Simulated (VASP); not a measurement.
A run of VASP 6.6.1:

File INCAR:

```
SYSTEM = ScIn2Sb3
PREC = Accurate
ENCUT = 500
EDIFF = 1E-6
ISMEAR = 0
SIGMA = 0.2
LREAL = .FALSE.
LASPH = .TRUE.
NELM = 120
ALGO = Normal
ISIF = 2
LWAVE = .FALSE.
LCHARG = .FALSE.
GGA = PE
NBANDS = 35
GGA_COMPAT = .FALSE.
```

File KPOINTS:

```
regular mesh
0
G
  3 3 4
  0 0 0
```

File POSCAR:

```
ScIn2Sb3
1.0
    7.1514270066     -0.0000000031      0.0000000000
   -3.5757135007      6.1933174626      0.0000000000
    0.0000000000      0.0000000000      4.3095831135
Sc In Sb
1 2 3
Direct
    0.0000000000      0.0000000000      0.0000000000
    0.3333333333      0.6666666667      0.0000000000
    0.6666666667      0.3333333333      0.0000000000
    0.5000000000      0.0000000000      0.5000000000
    0.5000000000      0.5000000000      0.5000000000
    0.0000000000      0.5000000000      0.5000000000
```

Potentials or basis: VASP PAW PBE potentials, release 64 (Sc_sv, In_d, Sb).

The run is started by

```bash
$ cat potpaw_PBE.64/Sc_sv/POTCAR potpaw_PBE.64/In_d/POTCAR potpaw_PBE.64/Sb/POTCAR > POTCAR
$ mpirun -np 1 vasp_std > vasp.out
```

Hardware: 1 thread of Intel Xeon 8481C, on a shared host.

How long does it take, and how much memory?

It took 110 s on 1 thread of Intel Xeon 8481C, with other jobs on the host, peak memory 0.32 GiB. Counts: scf iterations 17, k points 9.
